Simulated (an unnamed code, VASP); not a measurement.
**SiW3 in VASP and in the unnamed code**

Contents of INCAR:

```
ALGO = Fast
EDIFF = 1E-6
ENCUT = 520
GGA = PE
ISIF = 2
ISMEAR = 0
LASPH = True
LCHARG = False
LREAL = False
LWAVE = False
NBANDS = 31
NELM = 60
PREC = Accurate
SIGMA = 0.15
```

The input KPOINTS:

```
k-points
0
Gamma
  14 14 14
```

The input POSCAR:

```
SiW3
1.0
   -2.6037661908      2.6037661908      2.7339545003
    2.6037661908     -2.6037661908      2.7339545003
    2.6037661908      2.6037661908     -2.7339545003
Si W
1 3
Direct
    0.0000000000      0.0000000000      0.0000000000
    0.5000000000      0.5000000000      0.0000000000
    0.5000000000      0.0000000000      0.5000000000
    0.0000000000      0.5000000000      0.5000000000
```

Input for the unnamed code:

```yaml
crystal:
  lattice:
    - [-2.6037661908, 2.6037661908, 2.7339545003]
    - [2.6037661908, -2.6037661908, 2.7339545003]
    - [2.6037661908, 2.6037661908, -2.7339545003]
  atoms:
    - { symbol: Si, position: [0.0, 0.0, 0.0] }
    - { symbol: W, position: [0.5, 0.5, 0.0] }
    - { symbol: W, position: [0.5, 0.0, 0.5] }
    - { symbol: W, position: [0.0, 0.5, 0.5] }
basis:
  ecutwfc: 420
kpoints:
  mp_grid: { grid: [14, 14, 14] }
hamiltonian:
  xc: pbe
scf:
  occupations: { method: gaussian, width: 0.15 }
output:
  forces: true
  stress: true
  eigenvalues: true
```

Change from the starting cell: strain +0.000 along x and y, +0.050 along z, atoms carried along.

Alike in both runs: task single point; functional PBE; k mesh 14 × 14 × 14; occupations gaussian, width 0.15 eV; no spin polarisation.

|  | VASP | unnamed code |
| --- | --- | --- |
| version | VASP 6.6.1 | unnamed code |
| potentials or method | VASP PAW PBE potentials, release 64 (Si, W_sv) | scalar-relativistic, plane waves, PAW |
| plane-wave cutoff (eV) | 520 | 420 |
| valence electrons in the cell | 46 | 46 |

```tsv
	VASP	unnamed code	unnamed code less VASP
gap on the k mesh at the Fermi level (eV)	none	none	-
pressure (GPa)	-7.3	-7.5	-0.27
traceless stress, the component that is largest in VASP (GPa)	-7.92	-7.79	+0.133
```

A gap of «none» marks a metal or a gap that the smearing closes.

Neither program's run includes spin-orbit coupling.

Time and hardware:

|  | VASP | unnamed code |
| --- | --- | --- |
| wall time | not given | 9 s |
| run on | 1 core | 2 threads |
| processor | AMD EPYC 9R45 (Zen 5) | Arm Neoverse V2 |
| launch command | `mpirun -np 1 vasp_std > vasp.out` | `dft run input.yaml --threads 2 --pin off --max-ram 5120MiB --backend cpu --events-out ev --progress --plain --runs-dir out` |

Each run was timed once on a host shared with other jobs, which can slow it. A run may also have computed things that aren't shown. The unnamed code was a development build. These times show the scale of the cost.
